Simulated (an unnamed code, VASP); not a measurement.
## One calculation of LiNbO3, two programs

```xyz
10
Lattice="2.6027 1.5027 4.5588 -2.6027 1.5027 4.5588 0.0000 -3.0053 4.5588" Properties=species:S:1:pos:R:3 pbc="T T T"
Li    0.0000    0.0000   10.2573
Li    0.0000    0.0000    3.4191
Nb    0.0000    0.0000    6.8382
Nb    0.0000    0.0000    0.0000
O    -0.6688    1.5027    7.9779
O    -0.9670   -1.3305    7.9779
O     1.6357   -0.1721    7.9779
O     0.9670    1.3305    5.6985
O     0.6688   -1.5027    5.6985
O    -1.6357    0.1721    5.6985
```

Change from the starting cell: volume scaled by 1.04, ions relaxed.

Alike in both runs: task relaxation of the atoms; functional PBE; k mesh 7 × 7 × 7; occupations fermi-dirac, width 0.02 eV; no spin polarisation.

|  | VASP | unnamed code |
| --- | --- | --- |
| version | VASP 6.6.1 | unnamed code |
| potentials or method | VASP PAW PBE potentials, release 64 (Li_sv, Nb_sv, O) | plane-wave PAW, scalar-relativistic |
| plane-wave cutoff (eV) | 520 | 420 |
| valence electrons in the cell | 68 | 68 |

|  | VASP | unnamed code | unnamed code less VASP |
| --- | --- | --- | --- |
| gap on the k mesh at the Fermi level, each at its own relaxed structure (eV) | 2.55 | 2.57 | +0.016 |

The unnamed code's warnings: stress scf threshold loose.

Noted on VASP's run: the cutoff is under 1.25 times that of the potentials, so the pressure is a little rough.

How long it took:

- unnamed code: 7.4 s of wall time on 4 threads of an Intel Xeon Platinum 8488C (Sapphire Rapids), started by `dft run input.yaml --threads 4 --pin off --max-ram 8192MiB --backend cpu --events-out ev --progress --plain --runs-dir out`.

Each run was timed once on a host shared with other jobs, which can slow it. The unnamed code's time covers its whole relaxation, of 4 steps. The unnamed code was a development build.
